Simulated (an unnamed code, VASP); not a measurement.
Si3B4 in VASP and in the unnamed code

Contents of INCAR:

```
SYSTEM = Si3B4
  PREC = Accurate
  ENCUT = 600
  EDIFF = 1E-6
  ISMEAR = 0
  SIGMA = 0.1
  LREAL = .FALSE.
  LASPH = .TRUE.
  NELM = 60
  ALGO = Normal
  ISIF = 3
  LWAVE = .FALSE.
  LCHARG = .FALSE.
  GGA = PE
  IBRION = 2
  NSW = 90
  EDIFFG = -0.04
```

KPOINTS

```
regular mesh
0
G
  6 6 4
  0 0 0
```

Contents of POSCAR:

```
Si3B4
1.0
    4.7530658500      0.0000000000      0.0000000000
   -2.3765329300      4.1162757700      0.0000000000
    0.0000000000      0.0000000000      4.7183237200
Si B
3 4
Direct
    0.0000000000      0.5000000000      0.0000000000
    0.5000000000      0.0000000000      0.0000000000
    0.5000000000      0.5000000000      0.0000000000
    0.0000000000      0.0000000000      0.2603348200
    0.0000000000      0.0000000000      0.7396651800
    0.3333333300      0.6666666700      0.5000000000
    0.6666666700      0.3333333300      0.5000000000
```

Input for the unnamed code:

```yaml
crystal:
  lattice:
    - [4.75306585, 0.0, 0.0]
    - [-2.37653293, 4.11627577, 0.0]
    - [0.0, 0.0, 4.71832372]
  atoms:
    - { symbol: Si, position: [0.0, 0.5, 0.0] }
    - { symbol: Si, position: [0.5, 0.0, 0.0] }
    - { symbol: Si, position: [0.5, 0.5, 0.0] }
    - { symbol: B, position: [0.0, 0.0, 0.26033482] }
    - { symbol: B, position: [0.0, 0.0, 0.73966518] }
    - { symbol: B, position: [0.33333333, 0.66666667, 0.5] }
    - { symbol: B, position: [0.66666667, 0.33333333, 0.5] }
basis:
  ecutwfc: 420
kpoints:
  mp_grid: { grid: [6, 6, 4] }
hamiltonian:
  xc: pbe
scf:
  occupations: { method: gaussian, width: 0.1 }
  lower_state_search: "off"
output:
  forces: true
  stress: true
  eigenvalues: true
relax:
  adjacent_minimum: "off"
  f_tol: 0.04
  max_steps: 70
  cell: { stress_tol: 0.4 }
```

Change from the starting cell: species swapped into the Zr4Al3 type (P6/mmm, No. 191).

Alike in both runs: task relaxation of cell and atoms; functional PBE; k mesh 6 × 6 × 4; occupations gaussian, width 0.1 eV; no spin polarisation.

```csv
,VASP,unnamed code
version,VASP 6.6.1,unnamed code
potentials or method,"VASP PAW PBE potentials, release 64 (Si, B)","scalar-relativistic, plane waves, PAW"
plane-wave cutoff (eV),600,420
valence electrons in the cell,24,24
```

```csv
,VASP,unnamed code,unnamed code less VASP
"gap on the k mesh at the Fermi level, each at its own relaxed structure (eV)",none,none,-
relaxed volume (Å³/atom),10.66,10.67,+0.010
relaxed length of the cell vector where the two differ most in proportion (Å),5.280,5.285,+0.0043
```

A gap of «none» marks a metal or a gap that the smearing closes.

Noted on VASP's run: the volume moved by over 15 %.

Cost of the runs:

- unnamed code: 19 s of wall time on 1 thread of an Intel Xeon 6975P-C (Granite Rapids), started by `dft run input.yaml --threads 1 --pin off --max-ram 2048MiB --backend cpu --events-out ev --progress --plain --runs-dir out`.

Each run was timed once on a host shared with other jobs, which can slow it. The unnamed code's time covers its whole relaxation, of 14 steps. The unnamed code was a development build.
